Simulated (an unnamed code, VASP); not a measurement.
# MnO in VASP and in the unnamed code

```
Mn O
1.0
     2.67239    0.00000    0.00000
     0.00000    2.67239    0.00000
     0.00000    0.00000    2.67239
Mn O
1 1
Direct
  0.00000 0.00000 0.00000
  0.50000 0.50000 0.50000
```

Alike in both runs: functional PBEsol-based screened hybrid with a share of 0.25 of exact exchange and HFSCREEN = 0.207; k mesh 5 × 5 × 5; occupations fermi-dirac, width 0.05 eV; collinear spin.

|  | VASP | unnamed code |
| --- | --- | --- |
| version | VASP 6.6.1 | unnamed code |
| potentials or method | VASP PAW PBE potentials, release 64 (Mn_pv, O) | unnamed-code PAW |
| plane-wave cutoff (eV) | 520 | 420 |
| valence electrons in the cell | 19 | 21 |
| task | single point | band structure |

The unnamed code gave:

```
gap on the k mesh at the Fermi level (eV)                     : 1.98
least direct gap on the mesh (eV)                             : 2.99
pressure (GPa)                                                : 10.7
net moment per atom (μB)                                      : 2.50
size of the moment on the site where the two differ most (μB) : 4.35
```

Problem. What did VASP give for the same quantities?

Solution. gap on the k mesh at the Fermi level (eV): 1.99; least direct gap on the mesh (eV): 2.99; pressure (GPa): 11.5; net moment per atom (μB): 2.50; size of the moment on the site where the two differ most (μB): 4.57.

VASP's potentials were made for PBE, not for PBEsol-based screened hybrid. Site moments also hang on the region over which each program counts them. VASP's potentials hold 19 valence electrons a cell and the unnamed code's 21, so a difference there can come from the potentials and not from the codes.

The k mesh is coarse, so the values compare programs but aren't converged. Noted on the unnamed code's run: the magnetic or orbital state may not be the lowest; the k mesh misses the band edges, so the gap on the mesh is wider than the one along the path.

Run times:

- unnamed code: 121 s of wall time on 1 NVIDIA H100 GPU, with 2 threads of an AMD EPYC 7R13 (Zen 3).

Each run was timed once on a host shared with other jobs, which can slow it. A run may also have computed things that aren't shown. The unnamed code was a development build.
